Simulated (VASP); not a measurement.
# PbS2 (Fm-3m) in VASP: settings compared

PbS2 is run at these levels: PBE, PBEsol; tasks: single point.

Everything below comes from runs of VASP 6.6.1. Logs are shortened: lines on timing, memory, paths and dates and some standing lists are left out, and cuts for length are marked.

### Step 1. The cell of the first run

Symmetry: Fm-3m, No. 225, cubic system. The conventional cell has a = 6.741 Å, b = 6.741 Å, c = 6.741 Å, α = 90.00°, β = 90.00°, γ = 90.00°. Within 3.8 Å of Pb (site symmetry m-3m) lie 8 S at 2.92 Å. Within 3.8 Å of S (site symmetry -43m) lie 4 Pb at 2.92 Å and 6 S at 3.37 Å.

### Step 2. Single point, PBE (25.52 Å³/atom)

Contents of INCAR:

```
PREC = Accurate
ENCUT = 500
EDIFF = 1E-6
ISMEAR = 0
SIGMA = 0.05
LREAL = False
LASPH = True
NELM = 120
ALGO = Normal
ISIF = 2
LWAVE = False
LCHARG = False
GGA = PE
NBANDS = 20
GGA_COMPAT = False
```

Contents of KPOINTS:

```
regular mesh
0
Gamma
  10 10 10
```

Contents of POSCAR:

```
PbS2
1.0
    0.0000000000      3.3703061778      3.3703061778
    3.3703061778      0.0000000000      3.3703061778
    3.3703061778      3.3703061778      0.0000000000
Pb S
1 2
Direct
    0.0000000000      0.0000000000      0.0000000000
    0.2500000000      0.2500000000      0.2500000000
    0.7500000000      0.7500000000      0.7500000000
```

Potentials or basis: VASP PAW PBE potentials, release 64 (Pb_d, S).

On the command line:

```bash
$ cat potpaw_PBE.64/Pb_d/POTCAR potpaw_PBE.64/S/POTCAR > POTCAR
$ mpirun -np 1 vasp_std > vasp.out
```

OUTCAR:

```text
PREC = Accurate
   ENCUT = 500
   EDIFF = 1E-6
   ISMEAR = 0
   LREAL = False
   LASPH = True
   NELM = 120
   ISIF = 2
   GGA = PE

 ion  position               nearest neighbor table
   1  0.000  0.000  0.000-   3 2.92   3 2.92   3 2.92   2 2.92   3 2.92   2 2.92   2 2.92   2 2.92

   2  0.250  0.250  0.250-   1 2.92   1 2.92   1 2.92   1 2.92
   3  0.750  0.750  0.750-   1 2.92   1 2.92   1 2.92   1 2.92

  LATTYP: Found a face centered cubic cell.
 ALAT       =     6.7406123556

  Lattice vectors:

 A1 = (   0.0000000000,   3.3703061778,   3.3703061778)
 A2 = (   3.3703061778,   0.0000000000,   3.3703061778)
 A3 = (   3.3703061778,   3.3703061778,   0.0000000000)

Analysis of symmetry for initial positions (statically):
=====================================================================
 Subroutine PRICEL returns:
 Original cell was already a primitive cell.

 Routine SETGRP: Setting up the symmetry group for a
 face centered cubic supercell.

 Subroutine GETGRP returns: Found 48 space group operations
 (whereof 48 operations were pure point group operations)
 out of a pool of 48 trial point group operations.

The static configuration has the point symmetry O_h .

Analysis of symmetry for dynamics (positions and initial velocities):
=====================================================================
 Subroutine PRICEL returns:
 Original cell was already a primitive cell.

 Routine SETGRP: Setting up the symmetry group for a
 face centered cubic supercell.

 Subroutine GETGRP returns: Found 48 space group operations
 (whereof 48 operations were pure point group operations)
 out of a pool of 48 trial point group operations.

The dynamic configuration has the point symmetry O_h .

 Subroutine INISYM returns: Found 48 space group operations
 (whereof 48 operations are pure point group operations),
 and found     1 'primitive' translations

----------------------------------------------------------------------------------------

                                     Primitive cell

  volume of cell :      76.5664

  direct lattice vectors                    reciprocal lattice vectors
     0.000000000  3.370306178  3.370306178    -0.148354474  0.148354474  0.148354474
     3.370306178  0.000000000  3.370306178     0.148354474 -0.148354474  0.148354474
     3.370306178  3.370306178  0.000000000     0.148354474  0.148354474 -0.148354474

  length of vectors
     4.766332706  4.766332706  4.766332706     0.256957486  0.256957486  0.256957486

  position of ions in fractional coordinates (direct lattice)
     0.000000000  0.000000000  0.000000000
     0.250000000  0.250000000  0.250000000
     0.750000000  0.750000000  0.750000000

  ion indices of the primitive-cell ions
   primitive index   ion index
                 1           1
                 2           2
                 3           3

----------------------------------------------------------------------------------------

 KPOINTS: regular mesh

Automatic generation of k-mesh.
 Grid dimensions read from file:
 generate k-points for:   10   10   10

 Generating k-lattice:

  Cartesian coordinates                     Fractional coordinates (reciprocal lattice)
    -0.014835447  0.014835447  0.014835447     0.100000000  0.000000000  0.000000000
     0.014835447 -0.014835447  0.014835447     0.000000000  0.100000000  0.000000000
     0.014835447  0.014835447 -0.014835447     0.000000000  0.000000000  0.100000000

  Length of vectors
     0.025695749  0.025695749  0.025695749

  Shift w.r.t. Gamma in fractional coordinates (k-lattice)
     0.000000000  0.000000000  0.000000000

 Subroutine IBZKPT returns following result:
 ===========================================

 Found     47 irreducible k-points:

 Following reciprocal coordinates:
            Coordinates               Weight
  0.000000  0.000000  0.000000      1.000000
  0.100000  0.000000  0.000000      8.000000
  0.200000  0.000000  0.000000      8.000000
  0.300000  0.000000  0.000000      8.000000
  0.400000  0.000000  0.000000      8.000000
  0.500000  0.000000  0.000000      4.000000
[... 16 lines left out ...]
  0.300000  0.300000  0.000000      6.000000
  0.400000  0.300000  0.000000     24.000000
 [... further k-points ...]
   k-points           NKPTS =     47   k-points in BZ     NKDIM =     47   number of bands    NBANDS=     20
   number of dos      NEDOS =    301   number of ions     NIONS =      3
   total plane-waves  NPLWV =  46656
   dimension x,y,z NGX =    36 NGY =   36 NGZ =   36
   dimension x,y,z NGXF=    72 NGYF=   72 NGZF=   72
   ions per type =               1   2
   NGX,Y,Z   is equivalent  to a cutoff of  12.56, 12.56, 12.56 a.u.
   NGXF,Y,Z  is equivalent  to a cutoff of  25.11, 25.11, 25.11 a.u.
 SYSTEM =  unknown system
   PREC   = accura    normal or accurate (medium, high low for compatibility)
   ISTART =      0    job   : 0-new  1-cont  2-samecut
   ICHARG =      2    charge: 1-file 2-atom 10-const
   ISPIN  =      1    spin polarized calculation?
   LNONCOLLINEAR =      F non collinear calculations
   LSORBIT =      F    spin-orbit coupling
   LASPH  =      T    aspherical Exc in radial PAW
   ENCUT  =  500.0 eV  36.75 Ry    6.06 a.u.   8.69  8.69  8.69*2*pi/ulx,y,z
   NELM   =    120;   NELMIN=  2; NELMDL= -5     # of ELM steps
   EDIFF  = 0.1E-05   stopping-criterion for ELM
   LREAL  =      F    real-space projection
   EDIFFG = 0.1E-04   stopping-criterion for IOM
   NSW    =      0    number of steps for IOM
   IBRION =     -1    ionic relax: 0-MD 1-quasi-New 2-CG
   NFREE  =      0    steps in history (QN), initial steepest desc. (CG)
   ISIF   =      2    stress and relaxation
   ISYM   =      2    0-nonsym 1-usesym 2-fastsym
   POTIM  = 0.5000    time-step for ionic-motion
   TEBEG  =    0.0;   TEEND  =   0.0 temperature during run
   PSTRESS=    0.0 pullay stress
   NELECT =      26.0000    total number of electrons
   NUPDOWN=      -1.0000    fix difference up-down
   EMIN   =  10.00;   EMAX   =-10.00  energy-range for DOS
   EFERMI =   0.00;   METHOD = LEGACY
   ISMEAR =     0;   SIGMA  =   0.05  broadening in eV -4-tet -1-fermi 0-gaus
   EFERMI_NEDOS =   21; number of points for ismear=-14 and -15
   IALGO  =     38    algorithm
   IMIX   =      4    mixing-type and parameters
     AMIX     =   0.40;   BMIX     =  1.00
     AMIX_MAG =   1.60;   BMIX_MAG =  1.00
  volume/ion in A,a.u.               =      25.52       172.23
  Fermi-wavevector in a.u.,A,eV,Ry     =   1.142142  2.158335 17.748627  1.304487
  Thomas-Fermi vector in A             =   2.278840
   LORBIT       =      0    0 simple, 1 ext, 2 COOP (PROOUT), +10 PAW based schemes
   GGA     = PE    functional components
   LHFCALC =     F    Hartree Fock is set to
   AEXX    =    0.0000 exact exchange contribution
   IVDW    =     0    specifies the selected vdW correction
   LEPSILON=     F    determine dielectric tensor
   LRPA    =     F    only Hartree local field effects (RPA)
 non-spin polarized calculation
 Gauss-broadening in eV      SIGMA  =   0.05
  energy-cutoff  :      500.00
  volume of cell :       76.57
 maximum number of plane-waves:      1964
   NGX = 17   NGY = 17   NGZ = 17

 number of electron      26.0000003 magnetization

 Free energy of the ion-electron system (eV)
  ---------------------------------------------------
  ext. energy  EPLUGINS =         0.00000000
  ---------------------------------------------------
  free energy    TOTEN  =       -10.91362195 eV

  energy without entropy =      -10.90868865  energy(sigma->0) =      -10.91115530

 E-fermi :   4.0672     XC(G=0):  -9.3324

 val. band max:        4.0239322333   @ k =  -0.4000   0.4000   0.2000
 cond. band min:       4.0755481495   @ k =   0.5000   0.3000   0.1000
 fundamental gap:      0.0516159162
 Fermi energy:         4.0672217898

 k-point     1 :       0.0000    0.0000    0.0000
  band No.  band energies     occupation
      1     -12.0406      2.00000
      2     -12.0406      2.00000
      3     -12.0406      2.00000
      4     -11.9892      2.00000
      5     -11.9892      2.00000
      6      -9.2265      2.00000
[... 12 lines left out ...]
     19      11.1880      0.00000
     20      11.6345      0.00000

 k-point     2 :       0.1000    0.0000    0.0000
  band No.  band energies     occupation
      1     -12.0454      2.00000
      2     -12.0391      2.00000
      3     -12.0391      2.00000
      4     -11.9892      2.00000
      5     -11.9892      2.00000
      6      -9.1596      2.00000
[... 12 lines left out ...]
     19      11.3706      0.00000
     20      11.9787      0.00000

 k-point     3 :       0.2000    0.0000    0.0000
  band No.  band energies     occupation
      1     -12.0584      2.00000
      2     -12.0353      2.00000
      3     -12.0353      2.00000
      4     -11.9888      2.00000
      5     -11.9888      2.00000
      6      -8.9600      2.00000
[... 12 lines left out ...]
     19      11.8745      0.00000
     20      12.7819      0.00000

 k-point     4 :       0.3000    0.0000    0.0000
  band No.  band energies     occupation
      1     -12.0755      2.00000
      2     -12.0313      2.00000
      3     -12.0313      2.00000
      4     -11.9877      2.00000
      5     -11.9877      2.00000
      6      -8.6363      2.00000
[... 12 lines left out ...]
     19      12.5627      0.00000
     20      12.8680      0.00000

 k-point     5 :       0.4000    0.0000    0.0000
  band No.  band energies     occupation
      1     -12.0902      2.00000
      2     -12.0286      2.00000
      3     -12.0286      2.00000
      4     -11.9862      2.00000
      5     -11.9862      2.00000
      6      -8.2135      2.00000
[... 12 lines left out ...]
     19      13.0382      0.00000
     20      13.0382      0.00000
[... 353 lines left out ...]
      6      -8.1709      2.00000
[... 12 lines left out ...]
     19      13.3859      0.00000
     20      13.6996      0.00000

 k-point    22 :      -0.2000    0.2000    0.0000
  band No.  band energies     occupation
      1     -12.0695      2.00000
      2     -12.0402      2.00000
      3     -12.0291      2.00000
      4     -11.9901      2.00000
      5     -11.9869      2.00000
      6      -8.5397      2.00000
[... 12 lines left out ...]
     19      12.8427      0.00000
     20      13.1443      0.00000

 k-point    23 :       0.3000    0.3000    0.0000
  band No.  band energies     occupation
      1     -12.0952      2.00000
      2     -12.0203      2.00000
      3     -12.0203      2.00000
      4     -11.9953      2.00000
      5     -11.9832      2.00000
      6      -8.5079      2.00000
[... 12 lines left out ...]
     19      12.3015      0.00000
     20      14.5586      0.00000

 k-point    24 :       0.4000    0.3000    0.0000
  band No.  band energies     occupation
      1     -12.1034      2.00000
      2     -12.0204      2.00000
      3     -12.0165      2.00000
      4     -11.9960      2.00000
      5     -11.9822      2.00000
      6      -8.2603      2.00000
[... 12 lines left out ...]
     19      12.0821      0.00000
     20      14.2528      0.00000

 [... further k-points ...]

------------------------ aborting loop because EDIFF is reached ----------------------------------------

  FORCE on cell =-STRESS in cart. coord.  units (eV):
  Direction    XX          YY          ZZ          XY          YZ          ZX
  --------------------------------------------------------------------------------------
  -------------------------------------------------------------------------------------
  Total        0.3935320      0.3935320      0.3935320      0.0000000      0.0000000     -0.0000000
  in kB        8.2347911      8.2347911      8.2347911      0.0000000      0.0000000     -0.0000000
  external PRESSURE =       8.2347911 kB  Pullay stress =       0.0000000 kB

 VOLUME and BASIS-vectors are now :
 -----------------------------------------------------------------------------
  energy-cutoff  :      500.00
  volume of cell :       76.57
      direct lattice vectors                 reciprocal lattice vectors
     0.000000000  3.370306178  3.370306178    -0.148354474  0.148354474  0.148354474
     3.370306178  0.000000000  3.370306178     0.148354474 -0.148354474  0.148354474
     3.370306178  3.370306178  0.000000000     0.148354474  0.148354474 -0.148354474

 POSITION                                       TOTAL-FORCE (eV/Angst)
 -----------------------------------------------------------------------------------
      0.00000      0.00000      0.00000         0.000000     -0.000000     -0.000000
      1.68515      1.68515      1.68515        -0.000000      0.000000     -0.000000
      5.05546      5.05546      5.05546         0.000000     -0.000000      0.000000
 -----------------------------------------------------------------------------------
    total drift:                               -0.000000      0.000000      0.000000

  FREE ENERGIE OF THE ION-ELECTRON SYSTEM (eV)
  ---------------------------------------------------
  free  energy   TOTEN  =       -10.9136219465 eV

  energy  without entropy=      -10.9086886545  energy(sigma->0) =      -10.91115530
```

Run time: 95 s. Hardware: 1 thread of Intel Xeon 8259CL, shared host; peak memory 0.23 GiB.

Results:

| Property | Result |
| --- | --- |
| Free energy | -10.9136 eV |
| Pressure | 0.8 GPa |
| Band gap on the k mesh | zero (bands 13 and 14 overlap by 1.29 eV) |

Caveat: spin-orbit coupling is left out, which moves the levels of the heavy elements.

### Step 3. Single point, PBE (26.00 Å³/atom)

This run uses another cell than the first one, of 26.00 Å³/atom.

Contents of INCAR:

```
PREC     = Accurate       # precision mode
ENCUT    = 500            # plane-wave cutoff, eV
EDIFF    = 1E-6           # SCF threshold, eV
ISMEAR   = 0              # smearing method
SIGMA    = 0.05           # smearing width, eV
LREAL    = F              # projectors in reciprocal space
LASPH    = T              # aspherical terms in the spheres
NELM     = 120            # most SCF steps
ALGO     = Normal         # electronic algorithm
ISIF     = 2              # what is computed and relaxed
LWAVE    = F              # write WAVECAR
LCHARG   = F              # write CHGCAR
GGA      = PE             # functional
NBANDS   = 20             # bands
GGA_COMPAT= F
```

KPOINTS is that of step 2.

Contents of POSCAR:

```
PbS2
1.0
    0.0000000000      3.3910162477      3.3910162477
    3.3910162477      0.0000000000      3.3910162477
    3.3910162477      3.3910162477      0.0000000000
Pb S
1 2
Direct
    0.0000000000      0.0000000000      0.0000000000
    0.2500000000      0.2500000000      0.2500000000
    0.7500000000      0.7500000000      0.7500000000
```

Potentials or basis: VASP PAW PBE potentials, release 64 (Pb_d, S).

On the command line:

```bash
$ cat potpaw_PBE.64/Pb_d/POTCAR potpaw_PBE.64/S/POTCAR > POTCAR
$ mpirun -np 1 vasp_std > vasp.out
```

Run time: 99 s. Hardware: 1 thread of Intel Xeon 8259CL, shared host; peak memory 0.24 GiB.

Results (log left out):

```
Free energy            : -10.9177 eV
Pressure               : 0.0 GPa
Band gap on the k mesh : zero (bands 13 and 14 overlap by 1.26 eV)
```

Levels at points of the mesh, in eV from the Fermi level:
```csv
k point,band 9,band 10,band 11,band 12,band 13,band 14,band 15,band 16,band 17,band 18
"(0.00, 0.00, 0.00)",-2.12,-2.12,-2.12,-0.99,-0.99,-0.99,2.83,2.83,2.83,7.16
"(0.50, 0.00, 0.00)",-2.49,-2.49,-2.37,-1.46,-1.46,0.69,4.84,4.84,5.95,7.77
"(0.50, 0.50, 0.00)",-3.80,-3.80,-0.98,0.21,0.21,0.44,3.59,6.24,6.24,6.98
```

Caveat: spin-orbit coupling is left out, which moves the levels of the heavy elements.

[end of part 1 of 2]

The gap in the log of VASP goes by the Fermi energy; the results here count the filled bands.